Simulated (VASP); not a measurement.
# AlN (P6_3mc) in VASP: notebook

The runs below take AlN through single point, relaxation of cell and atoms, with PBEsol.

Everything below comes from runs of VASP 6.6.1. Logs are shortened: lines on timing, memory, paths and dates and some standing lists are left out, and cuts for length are marked.

### 1 The cell of the first run

Symmetry: P6_3mc, No. 186, hexagonal system. The conventional cell has a = 3.114 Å, b = 3.114 Å, c = 4.983 Å, α = 90.00°, β = 90.00°, γ = 120.00°. Within 2.5 Å of Al (site symmetry 3m) lie 4 N at 1.89 to 1.90 Å. Within 2.5 Å of N (site symmetry 3m) lie 4 Al at 1.89 to 1.90 Å.

### 2 Single point, PBEsol

File INCAR:

```
SYSTEM = AlN
PREC = Accurate
ENCUT = 600
EDIFF = 1E-6
ISMEAR = 0
SIGMA = 0.02
LREAL = .False.
LASPH = .True.
NELM = 120
ALGO = Normal
ISIF = 2
LWAVE = .False.
LCHARG = .True.
GGA = PS
LELF = .True.
LVHAR = .True.
NBANDS = 16
GGA_COMPAT = .False.
```

File KPOINTS:

```
Automatic mesh
0
Gamma
  12 12 6
  0 0 0
```

File POSCAR:

```
AlN
1.0
    3.1138735468      0.0000000000      0.0000000000
   -1.5569367734      2.6966935957      0.0000000000
    0.0000000000      0.0000000000      4.9831607605
Al N
2 2
Direct
    0.6666666667      0.3333333333      0.4964886595
    0.3333333333      0.6666666667     -0.0035113405
    0.6666666667      0.3333333333      0.8785123405
    0.3333333333      0.6666666667      0.3785123405
```

Potentials or basis: VASP PAW PBE potentials, release 64 (Al, N).

On the command line:

```bash
$ cat potpaw_PBE.64/Al/POTCAR potpaw_PBE.64/N/POTCAR > POTCAR
$ mpirun -np 1 vasp_std > vasp.out
```

OUTCAR:

```text
SYSTEM = AlN
   PREC = Accurate
   ENCUT = 600
   EDIFF = 1E-6
   ISMEAR = 0
   LREAL = .False.
   LASPH = .True.
   NELM = 120
   ISIF = 2
   GGA = PS

 ion  position               nearest neighbor table
   1  0.667  0.333  0.496-   4 1.89   4 1.89   4 1.89   3 1.90   2 3.07   2 3.07   2 3.07   2 3.07
                             2 3.07   2 3.07
   2  0.333  0.667  0.996-   3 1.89   3 1.89   3 1.89   4 1.90   1 3.07   1 3.07   1 3.07   1 3.07
                             1 3.07   1 3.07
   3  0.667  0.333  0.879-   2 1.89   2 1.89   2 1.89   1 1.90
   4  0.333  0.667  0.379-   1 1.89   1 1.89   1 1.89   2 1.90

  LATTYP: Found a hexagonal cell.
 ALAT       =     3.1138735468
 C/A-ratio  =     1.6003092886

  Lattice vectors:

 A1 = (   3.1138735468,   0.0000000000,   0.0000000000)
 A2 = (  -1.5569367734,   2.6966935957,   0.0000000000)
 A3 = (   0.0000000000,   0.0000000000,   4.9831607605)

Analysis of symmetry for initial positions (statically):
=====================================================================
 Subroutine PRICEL returns:
 Original cell was already a primitive cell.

 Routine SETGRP: Setting up the symmetry group for a
 hexagonal supercell.

 Subroutine GETGRP returns: Found 12 space group operations
 (whereof  6 operations were pure point group operations)
 out of a pool of 24 trial point group operations.

The static configuration has the point symmetry C_3v.
 The point group associated with its full space group is C_6v.

Analysis of symmetry for dynamics (positions and initial velocities):
=====================================================================
 Subroutine PRICEL returns:
 Original cell was already a primitive cell.

 Routine SETGRP: Setting up the symmetry group for a
 hexagonal supercell.

 Subroutine GETGRP returns: Found 12 space group operations
 (whereof  6 operations were pure point group operations)
 out of a pool of 24 trial point group operations.

The dynamic configuration has the point symmetry C_3v.
 The point group associated with its full space group is C_6v.

 Subroutine INISYM returns: Found 12 space group operations
 (whereof  6 operations are pure point group operations),
 and found     1 'primitive' translations

----------------------------------------------------------------------------------------

                                     Primitive cell

  volume of cell :      41.8444

  direct lattice vectors                    reciprocal lattice vectors
     3.113873547  0.000000000  0.000000000     0.321143420  0.185412240  0.000000000
    -1.556936773  2.696693596  0.000000000     0.000000000  0.370824480  0.000000000
     0.000000000  0.000000000  4.983160760     0.000000000  0.000000000  0.200675846

  length of vectors
     3.113873547  3.113873547  4.983160760     0.370824480  0.370824480  0.200675846

  position of ions in fractional coordinates (direct lattice)
     0.666666667  0.333333333  0.496488660
     0.333333333  0.666666667  0.996488660
     0.666666667  0.333333333  0.878512341
     0.333333333  0.666666667  0.378512341

  ion indices of the primitive-cell ions
   primitive index   ion index
                 1           1
                 2           2
                 3           3
                 4           4

----------------------------------------------------------------------------------------

 KPOINTS: Automatic mesh

Automatic generation of k-mesh.
 Grid dimensions read from file:
 generate k-points for:   12   12    6

 Generating k-lattice:

  Cartesian coordinates                     Fractional coordinates (reciprocal lattice)
     0.026761952  0.015451020  0.000000000     0.083333333  0.000000000  0.000000000
     0.000000000  0.030902040  0.000000000     0.000000000  0.083333333  0.000000000
     0.000000000  0.000000000  0.033445974     0.000000000  0.000000000  0.166666667

  Length of vectors
     0.030902040  0.030902040  0.033445974

  Shift w.r.t. Gamma in fractional coordinates (k-lattice)
     0.000000000  0.000000000  0.000000000

 Subroutine IBZKPT returns following result:
 ===========================================

 Found     76 irreducible k-points:

 Following reciprocal coordinates:
            Coordinates               Weight
  0.000000  0.000000  0.000000      1.000000
  0.083333  0.000000  0.000000      6.000000
  0.166667  0.000000  0.000000      6.000000
  0.250000  0.000000  0.000000      6.000000
  0.333333  0.000000  0.000000      6.000000
  0.416667  0.000000  0.000000      6.000000
[... 16 lines left out ...]
  0.250000  0.000000  0.166667     12.000000
  0.333333  0.000000  0.166667     12.000000
 [... further k-points ...]
   k-points           NKPTS =     76   k-points in BZ     NKDIM =     76   number of bands    NBANDS=     16
   number of dos      NEDOS =    301   number of ions     NIONS =      4
   total plane-waves  NPLWV =  31360
   dimension x,y,z NGX =    28 NGY =   28 NGZ =   40
   dimension x,y,z NGXF=    56 NGYF=   56 NGZF=   80
   ions per type =               2   2
   NGX,Y,Z   is equivalent  to a cutoff of  14.95, 14.95, 13.34 a.u.
   NGXF,Y,Z  is equivalent  to a cutoff of  29.90, 29.90, 26.69 a.u.
 SYSTEM =  AlN
   PREC   = accura    normal or accurate (medium, high low for compatibility)
   ISTART =      0    job   : 0-new  1-cont  2-samecut
   ICHARG =      2    charge: 1-file 2-atom 10-const
   ISPIN  =      1    spin polarized calculation?
   LNONCOLLINEAR =      F non collinear calculations
   LSORBIT =      F    spin-orbit coupling
   LASPH  =      T    aspherical Exc in radial PAW
   ENCUT  =  600.0 eV  44.10 Ry    6.64 a.u.   6.22  6.22  9.95*2*pi/ulx,y,z
   NELM   =    120;   NELMIN=  2; NELMDL= -5     # of ELM steps
   EDIFF  = 0.1E-05   stopping-criterion for ELM
   LREAL  =      F    real-space projection
   EDIFFG = 0.1E-04   stopping-criterion for IOM
   NSW    =      0    number of steps for IOM
   IBRION =     -1    ionic relax: 0-MD 1-quasi-New 2-CG
   NFREE  =      0    steps in history (QN), initial steepest desc. (CG)
   ISIF   =      2    stress and relaxation
   ISYM   =      2    0-nonsym 1-usesym 2-fastsym
   POTIM  = 0.5000    time-step for ionic-motion
   TEBEG  =    0.0;   TEEND  =   0.0 temperature during run
   PSTRESS=    0.0 pullay stress
   NELECT =      16.0000    total number of electrons
   NUPDOWN=      -1.0000    fix difference up-down
   EMIN   =  10.00;   EMAX   =-10.00  energy-range for DOS
   EFERMI =   0.00;   METHOD = LEGACY
   ISMEAR =     0;   SIGMA  =   0.02  broadening in eV -4-tet -1-fermi 0-gaus
   EFERMI_NEDOS =   21; number of points for ismear=-14 and -15
   IALGO  =     38    algorithm
   IMIX   =      4    mixing-type and parameters
     AMIX     =   0.40;   BMIX     =  1.00
     AMIX_MAG =   1.60;   BMIX_MAG =  1.00
  volume/ion in A,a.u.               =      10.46        70.60
  Fermi-wavevector in a.u.,A,eV,Ry     =   1.188235  2.245439 19.210098  1.411902
  Thomas-Fermi vector in A             =   2.324369
   LORBIT       =      0    0 simple, 1 ext, 2 COOP (PROOUT), +10 PAW based schemes
   GGA     = PS    functional components
   LHFCALC =     F    Hartree Fock is set to
   AEXX    =    0.0000 exact exchange contribution
   IVDW    =     0    specifies the selected vdW correction
   LEPSILON=     F    determine dielectric tensor
   LRPA    =     F    only Hartree local field effects (RPA)
 non-spin polarized calculation
 Gauss-broadening in eV      SIGMA  =   0.02
  energy-cutoff  :      600.00
  volume of cell :       41.84
 maximum number of plane-waves:      1412
 NGX is ok and might be reduce to    28
   NGX = 13   NGY = 13   NGZ = 19

 number of electron      16.0000001 magnetization

 Free energy of the ion-electron system (eV)
  ---------------------------------------------------
  ext. energy  EPLUGINS =         0.00000000
  ---------------------------------------------------
  free energy    TOTEN  =       -31.31573242 eV

  energy without entropy =      -31.31573242  energy(sigma->0) =      -31.31573242

 E-fermi :   6.1592     XC(G=0): -11.0997

 val. band max:        6.0523182747   @ k =   0.0000   0.0000   0.0000
 cond. band min:      10.1625043058   @ k =   0.0000   0.0000   0.0000
 fundamental gap:      4.1101860310
 Fermi energy:         6.1591870084

 k-point     1 :       0.0000    0.0000    0.0000
  band No.  band energies     occupation
      1      -9.1112      2.00000
      2      -6.9309      2.00000
      3       0.0008      2.00000
      4       5.1723      2.00000
      5       5.1723      2.00000
      6       5.8269      2.00000
[... 8 lines left out ...]
     15      19.0699      0.00000
     16      19.0699      0.00000

 k-point     2 :       0.0833    0.0000    0.0000
  band No.  band energies     occupation
      1      -9.0218      2.00000
      2      -6.8801      2.00000
      3       0.1067      2.00000
      4       4.7548      2.00000
      5       5.0539      2.00000
      6       5.4096      2.00000
[... 8 lines left out ...]
     15      19.1113      0.00000
     16      19.1429      0.00000

 k-point     3 :       0.1667    0.0000    0.0000
  band No.  band energies     occupation
      1      -8.7612      2.00000
      2      -6.7411      2.00000
      3       0.4191      2.00000
      4       3.7392      2.00000
      5       4.5297      2.00000
      6       4.7765      2.00000
[... 8 lines left out ...]
     15      18.2897      0.00000
     16      18.7113      0.00000

 k-point     4 :       0.2500    0.0000    0.0000
  band No.  band energies     occupation
      1      -8.3550      2.00000
      2      -6.5570      2.00000
      3       0.9197      2.00000
      4       2.5566      2.00000
      5       3.5630      2.00000
      6       4.4587      2.00000
[... 8 lines left out ...]
     15      18.0489      0.00000
     16      19.1964      0.00000

 k-point     5 :       0.3333    0.0000    0.0000
  band No.  band energies     occupation
      1      -7.8555      2.00000
      2      -6.4043      2.00000
      3       1.5030      2.00000
      4       1.5751      2.00000
      5       2.6978      2.00000
      6       4.1829      2.00000
[... 8 lines left out ...]
     15      18.0299      0.00000
     16      20.3072      0.00000

 k-point     6 :       0.4167    0.0000    0.0000
  band No.  band energies     occupation
      1      -7.3660      2.00000
      2      -6.3690      2.00000
      3       0.7978      2.00000
      4       2.0673      2.00000
      5       2.2830      2.00000
      6       3.9998      2.00000
[... 8 lines left out ...]
     15      18.4546      0.00000
     16      21.1160      0.00000
[... 267 lines left out ...]
 k-point    21 :       0.0833    0.0000    0.1667
  band No.  band energies     occupation
      1      -8.9156      2.00000
      2      -7.0867      2.00000
      3       0.4677      2.00000
      4       4.8006      2.00000
      5       5.0858      2.00000
      6       5.1009      2.00000
[... 8 lines left out ...]
     15      18.6328      0.00000
     16      18.7939      0.00000

 k-point    22 :       0.1667    0.0000    0.1667
  band No.  band energies     occupation
      1      -8.6588      2.00000
      2      -6.9298      2.00000
      3       0.7246      2.00000
      4       3.8067      2.00000
      5       4.2982      2.00000
      6       4.8341      2.00000
[... 8 lines left out ...]
     15      18.4305      0.00000
     16      18.8450      0.00000

 k-point    23 :       0.2500    0.0000    0.1667
  band No.  band energies     occupation
      1      -8.2598      2.00000
      2      -6.7150      2.00000
      3       1.0690      2.00000
      4       2.7219      2.00000
      5       3.3837      2.00000
      6       4.5254      2.00000
[... 8 lines left out ...]
     15      18.3006      0.00000
     16      19.2638      0.00000

 k-point    24 :       0.3333    0.0000    0.1667
  band No.  band energies     occupation
      1      -7.7723      2.00000
      2      -6.5187      2.00000
      3       1.0934      2.00000
      4       2.0707      2.00000
      5       2.6818      2.00000
      6       4.2560      2.00000
[... 8 lines left out ...]
     15      18.3583      0.00000
     16      20.2133      0.00000

 [... further k-points ...]
[... 5 lines left out ...]
  --------------------------------------------------------------------------------------
  -------------------------------------------------------------------------------------
  Total       -0.0524546     -0.0524546     -0.0463635      0.0000000      0.0000000      0.0000000
  in kB       -2.0084311     -2.0084311     -1.7752068      0.0000000      0.0000000      0.0000000
  external PRESSURE =      -1.9306897 kB  Pullay stress =       0.0000000 kB

 VOLUME and BASIS-vectors are now :
 -----------------------------------------------------------------------------
  energy-cutoff  :      600.00
  volume of cell :       41.84
      direct lattice vectors                 reciprocal lattice vectors
     3.113873547  0.000000000  0.000000000     0.321143420  0.185412240  0.000000000
    -1.556936773  2.696693596  0.000000000     0.000000000  0.370824480  0.000000000
     0.000000000  0.000000000  4.983160760     0.000000000  0.000000000  0.200675846

 POSITION                                       TOTAL-FORCE (eV/Angst)
 -----------------------------------------------------------------------------------
      1.55694      0.89890      2.47408         0.000000     -0.000000      0.000874
     -0.00000      1.79780      4.96566        -0.000000      0.000000      0.000874
      1.55694      0.89890      4.37777        -0.000000      0.000000     -0.000874
     -0.00000      1.79780      1.88619         0.000000     -0.000000     -0.000874
 -----------------------------------------------------------------------------------
    total drift:                               -0.000000      0.000000      0.000382

  FREE ENERGIE OF THE ION-ELECTRON SYSTEM (eV)
  ---------------------------------------------------
  free  energy   TOTEN  =       -31.3157324213 eV

  energy  without entropy=      -31.3157324213  energy(sigma->0) =      -31.31573242
```

Wall time 23 s (1 thread of Intel Xeon 6975P-C (Granite Rapids), shared host); peak memory 0.19 GiB.

What came out:

| Property | Result |
| --- | --- |
| Free energy | -31.3157 eV |
| Pressure | -0.2 GPa |
| Band gap on the k mesh | 4.11 eV |

Caveat: the PAW data sets were made with another functional, which shifts forces and pressure a little.

### 3 Relaxation of cell and atoms, PBEsol

This run uses another cell than the first one, of 15.28 Å³/atom.

File INCAR:

```
ALGO = Normal
EDIFF = 1E-7
EDIFFG = -0.05
ENCUT = 600
GGA = PS
GGA_COMPAT = False
IBRION = 2
ISIF = 3
ISMEAR = 0
LASPH = True
LCHARG = False
LREAL = False
LWAVE = False
NELM = 120
NELMIN = 4
NSW = 80
PREC = Accurate
SIGMA = 0.1
```

File KPOINTS:

```
k-points
0
Gamma
  6 6 4
```

File POSCAR:

```
AlN
1.0
    3.5028847857      0.0000000000      0.0000000000
   -1.7514423928      3.0335872109      0.0000000000
    0.0000000000      0.0000000000      5.7507614063
Al N
2 2
Direct
    0.6666666667      0.3333333333      0.5002244459
    0.3333333333      0.6666666667      0.0002244459
    0.6666666667      0.3333333333      0.8747765541
    0.3333333333      0.6666666667      0.3747765541
```

Potentials or basis: VASP PAW PBE potentials, release 64 (Al, N).

On the command line:

```bash
$ cat potpaw_PBE.64/Al/POTCAR potpaw_PBE.64/N/POTCAR > POTCAR
$ mpirun -np 1 vasp_std > vasp.out
```

OUTCAR:

```text
EDIFF = 1E-7
   EDIFFG = -0.05
   ENCUT = 600
   GGA = PS
   IBRION = 2
   ISIF = 3
   ISMEAR = 0
   LASPH = True
   LREAL = False
   NELM = 120
   NELMIN = 4
   NSW = 80
   PREC = Accurate

 ion  position               nearest neighbor table
   1  0.667  0.333  0.500-   4 2.15   4 2.15   4 2.15   3 2.15
   2  0.333  0.667  0.000-   3 2.15   3 2.15   3 2.15   4 2.15
   3  0.667  0.333  0.875-   2 2.15   2 2.15   2 2.15   1 2.15
   4  0.333  0.667  0.375-   1 2.15   1 2.15   1 2.15   2 2.15

  LATTYP: Found a hexagonal cell.
 ALAT       =     3.5028847857
 C/A-ratio  =     1.6417215404

  Lattice vectors:

 A1 = (   3.5028847857,   0.0000000000,   0.0000000000)
 A2 = (  -1.7514423928,   3.0335872109,   0.0000000000)
 A3 = (   0.0000000000,   0.0000000000,   5.7507614063)

Analysis of symmetry for initial positions (statically):
=====================================================================
 Subroutine PRICEL returns:
[... 192 lines left out ...]
      7       2.8338      2.00000
      8       2.8338      2.00000
      9       4.0976      0.00000
     10       6.7615      0.00000
     11      10.5213      0.00000
     12      11.5533      0.00000
[... 563 lines left out ...]
--------------------------------------- Ionic step        8  -------------------------------------------

 number of electron      16.0000001 magnetization

 Free energy of the ion-electron system (eV)
  ---------------------------------------------------
  ext. energy  EPLUGINS =         0.00000000
  ---------------------------------------------------
  free energy    TOTEN  =       -31.33710666 eV

  energy without entropy =      -31.33710666  energy(sigma->0) =      -31.33710666

 E-fermi :   6.4766     XC(G=0): -11.1010

 val. band max:        6.0585821265   @ k =   0.0000   0.0000   0.0000
 cond. band min:      10.1704745303   @ k =   0.0000   0.0000   0.0000
 fundamental gap:      4.1118924038
 Fermi energy:         6.4765750143

 k-point     1 :       0.0000    0.0000    0.0000
  band No.  band energies     occupation
      1      -9.1094      2.00000
      2      -6.9263      2.00000
      3       0.0028      2.00000
      4       5.1724      2.00000
      5       5.1724      2.00000
      6       5.8285      2.00000
      7       5.8285      2.00000
      8       6.0586      2.00000
      9      10.1705      0.00000
     10      12.5992      0.00000
     11      16.5552      0.00000
     12      17.0683      0.00000
[... 329 lines left out ...]
  FREE ENERGIE OF THE ION-ELECTRON SYSTEM (eV)
  ---------------------------------------------------
  free  energy   TOTEN  =       -31.3371066592 eV

  energy  without entropy=      -31.3371066592  energy(sigma->0) =      -31.33710666

 reached required accuracy - stopping structural energy minimisation
```

Wall time 41 s (1 thread of Intel Xeon 6975P-C (Granite Rapids), shared host); peak memory 0.19 GiB.

Results:

```yaml
Free_energy: -31.3371 eV
Relaxed_volume: 10.46 Å³/atom
Relaxed_cell: a = 3.114 Å, b = 3.114 Å, c = 4.981 Å, α = 90.00°, β = 90.00°, γ = 120.00°
Space_group_after_relaxing_to_0.1_Å: P6_3mc (No. 186)
Energy_gained_by_relaxing: 743.4 meV/atom
Ionic_steps: 8
Pressure_after_relaxing: 0.0 GPa
Largest_force_after_relaxing: 0.004 eV/Å
Band_gap_on_the_k_mesh: 4.11 eV
```

Forces on the atoms (eV/Å):
```
Al   0.000  0.000  0.004
Al   0.000  0.000  0.004
N    0.000  0.000 -0.004
N    0.000  0.000 -0.004
```

Step by step:
| step | energy change (eV) | largest force (eV/Å) | pressure (GPa) | volume (Å³) |
| --- | --- | --- | --- | --- |
| 1 | 0.0000 | 0.1633 | -35.65 | 61.11 |
| 2 | -2.2212 | 0.2091 | 44.17 | 35.70 |
| 3 | -2.9641 | 0.1602 | -0.55 | 41.99 |
| 4 | -2.9638 | 0.1618 | 1.08 | 41.65 |
| 5 | -2.9712 | 0.0820 | 1.03 | 41.64 |
| 6 | -2.9730 | 0.0212 | 0.97 | 41.63 |
| 7 | -2.9728 | 0.0297 | -1.07 | 42.06 |
| 8 | -2.9737 | 0.0036 | 0.00 | 41.83 |

Final structure:
```cif
data_structure
_symmetry_space_group_name_H-M 'P 1'
_symmetry_Int_Tables_number 1
_cell_length_a 3.1140
_cell_length_b 3.1140
_cell_length_c 4.9814
_cell_angle_alpha 90.000
_cell_angle_beta 90.000
_cell_angle_gamma 120.000
_cell_volume 41.83
loop_
_atom_site_label
_atom_site_type_symbol
_atom_site_fract_x
_atom_site_fract_y
_atom_site_fract_z
_atom_site_occupancy
Al1 Al 0.66667 0.33333 0.49642 1
Al2 Al 0.33333 0.66667 0.99642 1
N1 N 0.66667 0.33333 0.87858 1
N2 N 0.33333 0.66667 0.37858 1
```

Levels at points of the mesh, in eV from the valence-band top:
```csv
k point,band 5,band 6,band 7,band 8,band 9,band 10,band 11,band 12
"(0.00, 0.00, 0.00)",-0.89,-0.23,-0.23,0.00,4.11,6.54,10.50,11.01
"(0.50, 0.00, 0.00)",-3.38,-2.12,-1.81,-0.71,5.66,5.67,8.07,10.15
"(0.00, 0.00, 0.50)",-0.57,-0.57,-0.57,-0.57,6.36,6.36,10.20,10.20
"(0.50, 0.00, 0.50)",-1.49,-1.49,-1.38,-1.38,5.17,5.17,9.12,9.12
```

Caveat: the volume moved by over 15 % at a fixed basis, so the end points are rough; the PAW data sets were made with another functional, which shifts forces and pressure a little.

(Continued in part 2 of 2.)
